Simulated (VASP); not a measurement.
# Si (a cell with a defect) in VASP: single point with LDA

Aim: the single point of Si (a cell with a defect) with LDA.

All numbers are computed with VASP 6.6.1; they aren't measurements. Logs are shortened: lines on timing, memory, paths and dates and some standing lists are left out, and cuts for length are marked.

### Step 1. The cell of the first run

The cell holds a defect, 17 atoms: a = 7.679 Å, b = 7.679 Å, c = 7.679 Å, α = 60.00°, β = 60.00°, γ = 60.00°.

### Step 2. Single point, LDA

File INCAR:

```
SYSTEM = Si
PREC     = Accurate       ! precision mode
ENCUT    = 520            ! plane-wave cutoff, eV
EDIFF    = 1E-7           ! SCF threshold, eV
ISMEAR   = -1             ! smearing method
SIGMA    = 0.05           ! smearing width, eV
LREAL    = Auto         
LASPH    = .True.         ! aspherical terms in the spheres
NELM     = 80             ! most SCF steps
ALGO     = Normal         ! electronic algorithm
ISIF     = 2              ! what is computed and relaxed
LWAVE    = .False.        ! write WAVECAR
LCHARG   = .False.        ! write CHGCAR
GGA      = CA             ! functional
NBANDS   = 48             ! bands
```

File KPOINTS:

```
regular mesh
0
Gamma
  2 2 2
  0 0 0
```

File POSCAR:

```
Si
1.0
    0.0000000000      5.4300000000      5.4300000000
    5.4300000000      0.0000000000      5.4300000000
    5.4300000000      5.4300000000      0.0000000000
Si
17
Direct
    0.0194521923     -0.0063353865     -0.0063793107
    0.1346613140      0.1226259045      0.1213355907
   -0.0021450618      0.0185860538      0.4920601193
    0.1331337017      0.1247893092      0.6216724627
   -0.0033486758      0.4933697156      0.0173837935
    0.1324953449      0.6217009515      0.1244523816
   -0.0060349195      0.4959226813      0.4957186810
    0.0532039995      0.6510552442      0.6496227105
    0.5068189713     -0.0009248323      0.0001612761
    0.6471023969      0.1166043526      0.1172304956
    0.5054072000     -0.0005395494      0.4919743415
    0.6234605186      0.1607516898      0.6051903937
    0.5048141376      0.4912601128      0.0006489300
    0.6223031879      0.6044218627      0.1615304976
    0.4345160575      0.5201513410      0.5213427844
    0.6197220001      0.6075366222      0.6094638883
    0.6417053350      0.7864195273      0.7861900642
```

Potentials or basis: VASP PAW LDA potentials, release 64 (Si).

Launch:

```
> cat potpaw_LDA.64/Si/POTCAR > POTCAR
> mpirun -np 1 vasp_std > vasp.out
```

OUTCAR:

```text
SYSTEM = Si
   PREC = Accurate
   ENCUT = 520
   EDIFF = 1E-7
   ISMEAR = -1
   LREAL = Auto
   LASPH = .True.
   NELM = 80
   ISIF = 2
   GGA = CA

 ion  position               nearest neighbor table
   1  0.019  0.994  0.994-   2 2.33   4 2.33   6 2.33  10 2.33
   2  0.135  0.123  0.121-   3 2.33   5 2.33   1 2.33   9 2.33
   3  0.998  0.019  0.492-   2 2.33   4 2.33   8 2.35  12 2.35
   4  0.133  0.125  0.622-   3 2.33   7 2.33   1 2.33  11 2.33
   5  0.997  0.493  0.017-   2 2.33   6 2.33   8 2.35  14 2.35
   6  0.132  0.622  0.124-   5 2.33   7 2.33   1 2.33  13 2.33
   7  0.994  0.496  0.496-   4 2.33   6 2.33   8 2.35  16 2.35
   8  0.053  0.651  0.650-   3 2.35   5 2.35   7 2.35  15 2.39  17 2.58
   9  0.507  0.999  0.000-   2 2.33  10 2.35  17 2.39  14 2.48  12 2.48
  10  0.647  0.117  0.117-   1 2.33  13 2.35  11 2.35   9 2.35
  11  0.505  0.999  0.492-   4 2.33  10 2.35  17 2.42  16 2.47  12 2.47
  12  0.623  0.161  0.605-  15 2.30   3 2.35  17 2.45  11 2.47   9 2.48
  13  0.505  0.491  0.001-   6 2.33  10 2.35  17 2.42  16 2.46  14 2.46
  14  0.622  0.604  0.162-  15 2.30   5 2.35  17 2.46  13 2.46   9 2.48
  15  0.435  0.520  0.521-  12 2.30  14 2.30  16 2.30   8 2.39
  16  0.620  0.608  0.609-  15 2.30   7 2.35  13 2.46  11 2.47  17 2.47
  17  0.642  0.786  0.786-   9 2.39  11 2.42  13 2.42  12 2.45  14 2.46  16 2.47   8 2.58

  LATTYP: Found a face centered cubic cell.
 ALAT       =    10.8600000000

  Lattice vectors:

 A1 = (   0.0000000000,   5.4300000000,   5.4300000000)
 A2 = (   5.4300000000,   0.0000000000,   5.4300000000)
 A3 = (   5.4300000000,   5.4300000000,   0.0000000000)

Analysis of symmetry for initial positions (statically):
=====================================================================
 Subroutine PRICEL returns:
 Original cell was already a primitive cell.

 Routine SETGRP: Setting up the symmetry group for a
 face centered cubic supercell.

 Subroutine GETGRP returns: Found  1 space group operations
 (whereof  1 operations were pure point group operations)
 out of a pool of 48 trial point group operations.

The static configuration has the point symmetry C_1 .

Analysis of symmetry for dynamics (positions and initial velocities):
=====================================================================
 Subroutine PRICEL returns:
 Original cell was already a primitive cell.

 Routine SETGRP: Setting up the symmetry group for a
 face centered cubic supercell.

 Subroutine GETGRP returns: Found  1 space group operations
 (whereof  1 operations were pure point group operations)
 out of a pool of 48 trial point group operations.

The dynamic configuration has the point symmetry C_1 .

 Subroutine INISYM returns: Found  1 space group operations
 (whereof  1 operations are pure point group operations),
 and found     1 'primitive' translations

----------------------------------------------------------------------------------------

                                     Primitive cell

  volume of cell :     320.2060

  direct lattice vectors                    reciprocal lattice vectors
     0.000000000  5.430000000  5.430000000    -0.092081031  0.092081031  0.092081031
     5.430000000  0.000000000  5.430000000     0.092081031 -0.092081031  0.092081031
     5.430000000  5.430000000  0.000000000     0.092081031  0.092081031 -0.092081031

  length of vectors
     7.679179644  7.679179644  7.679179644     0.159489025  0.159489025  0.159489025

  position of ions in fractional coordinates (direct lattice)
     0.019452192  0.993664614  0.993620689
     0.134661314  0.122625904  0.121335591
     0.997854938  0.018586054  0.492060119
     0.133133702  0.124789309  0.621672463
     0.996651324  0.493369716  0.017383794
     0.132495345  0.621700952  0.124452382
[... 9 lines left out ...]
     0.619722000  0.607536622  0.609463888
     0.641705335  0.786419527  0.786190064

  ion indices of the primitive-cell ions
   primitive index   ion index
                 1           1
                 2           2
                 3           3
                 4           4
                 5           5
                 6           6
[... 9 lines left out ...]
                16          16
                17          17

----------------------------------------------------------------------------------------

 KPOINTS: regular mesh

Automatic generation of k-mesh.
 Grid dimensions read from file:
 generate k-points for:    2    2    2

 Generating k-lattice:

  Cartesian coordinates                     Fractional coordinates (reciprocal lattice)
    -0.046040516  0.046040516  0.046040516     0.500000000  0.000000000  0.000000000
     0.046040516 -0.046040516  0.046040516     0.000000000  0.500000000  0.000000000
     0.046040516  0.046040516 -0.046040516     0.000000000  0.000000000  0.500000000

  Length of vectors
     0.079744512  0.079744512  0.079744512

  Shift w.r.t. Gamma in fractional coordinates (k-lattice)
     0.000000000  0.000000000  0.000000000

 Subroutine IBZKPT returns following result:
 ===========================================

 Found      8 irreducible k-points:

 Following reciprocal coordinates:
            Coordinates               Weight
  0.000000  0.000000  0.000000      1.000000
  0.500000  0.000000  0.000000      1.000000
  0.000000  0.500000  0.000000      1.000000
  0.000000  0.000000  0.500000      1.000000
  0.500000  0.500000  0.500000      1.000000
  0.500000  0.500000  0.000000      1.000000
  0.000000  0.500000  0.500000      1.000000
  0.500000  0.000000  0.500000      1.000000
   k-points           NKPTS =      8   k-points in BZ     NKDIM =      8   number of bands    NBANDS=     48
   number of dos      NEDOS =    301   number of ions     NIONS =     17
   total plane-waves  NPLWV = 216000
   dimension x,y,z NGX =    60 NGY =   60 NGZ =   60
   dimension x,y,z NGXF=   120 NGYF=  120 NGZF=  120
   ions per type =              17
   NGX,Y,Z   is equivalent  to a cutoff of  12.99, 12.99, 12.99 a.u.
   NGXF,Y,Z  is equivalent  to a cutoff of  25.98, 25.98, 25.98 a.u.
 SYSTEM =  Si
   PREC   = accura    normal or accurate (medium, high low for compatibility)
   ISTART =      0    job   : 0-new  1-cont  2-samecut
   ICHARG =      2    charge: 1-file 2-atom 10-const
   ISPIN  =      1    spin polarized calculation?
   LNONCOLLINEAR =      F non collinear calculations
   LSORBIT =      F    spin-orbit coupling
   LASPH  =      T    aspherical Exc in radial PAW
   ENCUT  =  520.0 eV  38.22 Ry    6.18 a.u.  14.28 14.28 14.28*2*pi/ulx,y,z
   NELM   =     80;   NELMIN=  2; NELMDL= -5     # of ELM steps
   EDIFF  = 0.1E-06   stopping-criterion for ELM
   LREAL  =      T    real-space projection
   EDIFFG = 0.1E-05   stopping-criterion for IOM
   NSW    =      0    number of steps for IOM
   IBRION =     -1    ionic relax: 0-MD 1-quasi-New 2-CG
   NFREE  =      0    steps in history (QN), initial steepest desc. (CG)
   ISIF   =      2    stress and relaxation
   ISYM   =      2    0-nonsym 1-usesym 2-fastsym
   POTIM  = 0.5000    time-step for ionic-motion
   TEBEG  =    0.0;   TEEND  =   0.0 temperature during run
   PSTRESS=    0.0 pullay stress
   NELECT =      68.0000    total number of electrons
   NUPDOWN=      -1.0000    fix difference up-down
   EMIN   =  10.00;   EMAX   =-10.00  energy-range for DOS
   EFERMI =   0.00;   METHOD = LEGACY
   ISMEAR =    -1;   SIGMA  =   0.05  broadening in eV -4-tet -1-fermi 0-gaus
   EFERMI_NEDOS =   21; number of points for ismear=-14 and -15
   IALGO  =     38    algorithm
   IMIX   =      4    mixing-type and parameters
     AMIX     =   0.40;   BMIX     =  1.00
     AMIX_MAG =   1.60;   BMIX_MAG =  1.00
  volume/ion in A,a.u.               =      18.84       127.11
  Fermi-wavevector in a.u.,A,eV,Ry     =   0.976715  1.845724 12.979587  0.953973
  Thomas-Fermi vector in A             =   2.107356
   LORBIT       =      0    0 simple, 1 ext, 2 COOP (PROOUT), +10 PAW based schemes
   GGA     = CA    functional components
   LHFCALC =     F    Hartree Fock is set to
   AEXX    =    0.0000 exact exchange contribution
   IVDW    =     0    specifies the selected vdW correction
   LEPSILON=     F    determine dielectric tensor
   LRPA    =     F    only Hartree local field effects (RPA)
 non-spin polarized calculation
  energy-cutoff  :      520.00
  volume of cell :      320.21
 maximum number of plane-waves:      8646
 NGX is ok and might be reduce to    60

 number of electron      68.0000000 magnetization

 Free energy of the ion-electron system (eV)
  ---------------------------------------------------
  ext. energy  EPLUGINS =         0.00000000
  ---------------------------------------------------
  free energy    TOTEN  =       -97.29500957 eV

  energy without entropy =      -97.23532275  energy(sigma->0) =      -97.26516616

 E-fermi :   6.6991     XC(G=0):  -9.8639

 val. band max:        6.6415127728   @ k =   0.0000   0.0000   0.0000
 cond. band min:       6.7070824091   @ k =   0.0000   0.5000   0.5000
 fundamental gap:      0.0655696363
 Fermi energy:         6.6991483874

 k-point     1 :       0.0000    0.0000    0.0000
  band No.  band energies     occupation
      1      -6.2902      2.00000
      2      -3.9209      2.00000
      3      -3.6485      2.00000
      4      -3.6472      2.00000
      5      -3.4399      2.00000
      6      -2.7844      2.00000
[... 38 lines left out ...]
     45       8.3107      0.00000
     46       8.7935      0.00000

 k-point     2 :       0.5000    0.0000    0.0000
  band No.  band energies     occupation
      1      -5.8974      2.00000
      2      -4.9215      2.00000
      3      -3.5053      2.00000
      4      -3.4215      2.00000
      5      -3.4187      2.00000
      6      -3.0465      2.00000
[... 286 lines left out ...]
 k-point     8 :       0.5000    0.0000    0.5000
  band No.  band energies     occupation
      1      -5.7077      2.00000
      2      -4.7542      2.00000
      3      -4.0909      2.00000
      4      -3.9015      2.00000
      5      -3.8411      2.00000
      6      -3.6768      2.00000
[... 38 lines left out ...]
     45      10.1605      0.00000
     46      10.2906      0.00000
 [bands above 46 left out]

------------------------ aborting loop because EDIFF is reached ----------------------------------------

  FORCE on cell =-STRESS in cart. coord.  units (eV):
  Direction    XX          YY          ZZ          XY          YZ          ZX
  --------------------------------------------------------------------------------------
  -------------------------------------------------------------------------------------
  Total        1.9187290      1.7368747      1.6672772      0.8629712     -0.8905948      0.8766124
  in kB        9.6005196      8.6905966      8.3423599      4.3179481     -4.4561651      4.3862030
  external PRESSURE =       8.8778253 kB  Pullay stress =       0.0000000 kB

 VOLUME and BASIS-vectors are now :
 -----------------------------------------------------------------------------
  energy-cutoff  :      520.00
  volume of cell :      320.21
      direct lattice vectors                 reciprocal lattice vectors
     0.000000000  5.430000000  5.430000000    -0.092081031  0.092081031  0.092081031
     5.430000000  0.000000000  5.430000000     0.092081031 -0.092081031  0.092081031
     5.430000000  5.430000000  0.000000000     0.092081031  0.092081031 -0.092081031

 POSITION                                       TOTAL-FORCE (eV/Angst)
 -----------------------------------------------------------------------------------
     10.79096      5.50099      5.50122        -0.017375      0.016180      0.018152
      1.32471      1.39006      1.39707        -0.024651     -0.002490     -0.013311
      2.77281      8.09024      5.51927         0.003561     -0.008138     -0.059491
      4.05329      4.09860      1.40052        -0.011910      0.028796     -0.020922
      2.77339      5.50621      8.09081        -0.005226     -0.041850     -0.003796
      4.05161      1.39523      4.09529        -0.007136     -0.016862      0.029633
[... 9 lines left out ...]
      6.60831      6.67448      6.66401         0.032916      0.005600      0.011632
      8.53927      7.75347      7.75472         0.018254     -0.038488     -0.043346
 -----------------------------------------------------------------------------------
    total drift:                               -0.003293      0.001262      0.003290

  FREE ENERGIE OF THE ION-ELECTRON SYSTEM (eV)
  ---------------------------------------------------
  free  energy   TOTEN  =       -97.2950095655 eV

  energy  without entropy=      -97.2353227543  energy(sigma->0) =      -97.26516616
```

It took 2 min on 1 thread of AMD EPYC 9R45 (Zen 5), shared host; peak memory 0.34 GiB.

What came out:

```
Free energy            : -97.2950 eV
Pressure               : 0.9 GPa
Largest force          : 0.075 eV/Å
Band gap on the k mesh : zero (bands 34 and 35 overlap by 0.10 eV)
```

Forces in eV/Å, atoms in the order of the input:
```
Si  -0.017  0.016  0.018
Si  -0.025 -0.002 -0.013
Si   0.004 -0.008 -0.059
Si  -0.012  0.029 -0.021
Si  -0.005 -0.042 -0.004
Si  -0.007 -0.017  0.030
Si  -0.006  0.016  0.012
Si  -0.071  0.024  0.005
Si   0.032 -0.002  0.007
Si   0.020 -0.010 -0.008
Si   0.008 -0.005  0.020
Si   0.010  0.013  0.002
Si   0.001  0.019  0.008
Si   0.012 -0.007  0.020
Si   0.005  0.009  0.015
Si   0.033  0.006  0.012
Si   0.018 -0.038 -0.043
```

Stress tensor (GPa, compression positive):
```
 0.96  0.43  0.44
 0.43  0.87 -0.45
 0.44 -0.45  0.83
```

Caveat: the k points lie up to 0.50 Å⁻¹ apart.

The gap in the log of VASP goes by the Fermi energy; the results here count the filled bands.